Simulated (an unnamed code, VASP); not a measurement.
# KTaO3 in VASP and in the unnamed code

INCAR

```
SYSTEM = KTaO3
ALGO = Normal
EDIFF = 1E-6
ENCUT = 700
GGA = PS
GGA_COMPAT = .False.
ISIF = 2
ISMEAR = 0
LASPH = .True.
LCHARG = .False.
LREAL = .False.
LWAVE = .False.
NBANDS = 28
NELM = 120
PREC = Accurate
SIGMA = 0.05
```

Contents of KPOINTS:

```
k-points
0
Gamma
  8 8 8
  0 0 0
```

The input POSCAR:

```
KTaO3
1.0
    3.3875543774      0.0000000000      0.0000000000
    0.0000000000      3.9853580911      0.0000000000
    0.0000000000      0.0000000000      3.7661633961
K Ta O
1 1 3
Direct
    0.5000000000      0.5000000000      0.5000000000
    0.0000000000      0.0000000000      0.0000000000
    0.5000000000      0.0000000000      0.0000000000
    0.0000000000      0.5000000000      0.0000000000
    0.0000000000      0.0000000000      0.5000000000
```

Input for the unnamed code:

```yaml
crystal:
  lattice:
    - [3.3875543774, 0.0, 0.0]
    - [0.0, 3.9853580911, 0.0]
    - [0.0, 0.0, 3.7661633961]
  atoms:
    - { symbol: K, position: [0.5, 0.5, 0.5] }
    - { symbol: Ta, position: [0.0, 0.0, 0.0] }
    - { symbol: O, position: [0.5, 0.0, 0.0] }
    - { symbol: O, position: [0.0, 0.5, 0.0] }
    - { symbol: O, position: [0.0, 0.0, 0.5] }
basis:
  ecutwfc: 520.0
kpoints:
  mp_grid: { grid: [8, 8, 8] }
hamiltonian:
  xc: pbesol
  pseudopotentials: { kind: paw }
scf:
  occupations: { method: gaussian, width: 0.05 }
output:
  forces: true
  stress: true
  eigenvalues: true
```

Change from the starting cell: normal strain along x -0.1500, normal strain along z -0.0550.

Alike in both runs: task single point; functional PBEsol; k mesh 8 × 8 × 8; occupations gaussian, width 0.05 eV; no spin polarisation.

|  | VASP | unnamed code |
| --- | --- | --- |
| version | VASP 6.6.1 | unnamed code |
| potentials or method | VASP PAW PBE potentials, release 64 (K_sv, Ta_sv_GW, O) | scalar-relativistic, plane waves, PAW |
| plane-wave cutoff (eV) | 700 | 520 |
| valence electrons in the cell | 40 | 40 |

The unnamed code gave:

* gap on the k mesh at the Fermi level (eV): 1.72
* least direct gap on the mesh (eV): 1.72
* pressure (GPa): 86.0
* traceless stress, the component that is largest in VASP (GPa): 87.92

**Question.** What did VASP give for the same quantities?

**Answer.** gap on the k mesh at the Fermi level (eV): 1.68; least direct gap on the mesh (eV): 1.68; pressure (GPa): 87.9; traceless stress, the component that is largest in VASP (GPa): 89.25.

VASP's potentials were made for PBE, not for PBEsol. Both programs put the cell under a high pressure, so it lies far from rest at this level.

Neither program's run includes spin-orbit coupling. Noted on VASP's run: the cell as given lies far from equilibrium.

Time and hardware:

- unnamed code: 22 s of wall time on 1 thread of an Arm Neoverse N1, started by `dft run input.yaml --threads 1 --pin off --max-ram 2048MiB --backend cpu --events-out ev --progress --plain --runs-dir out`.

Each time is that of a single run on a shared host, so it is rough. A time includes anything else that the run computed. The unnamed code was a development build.
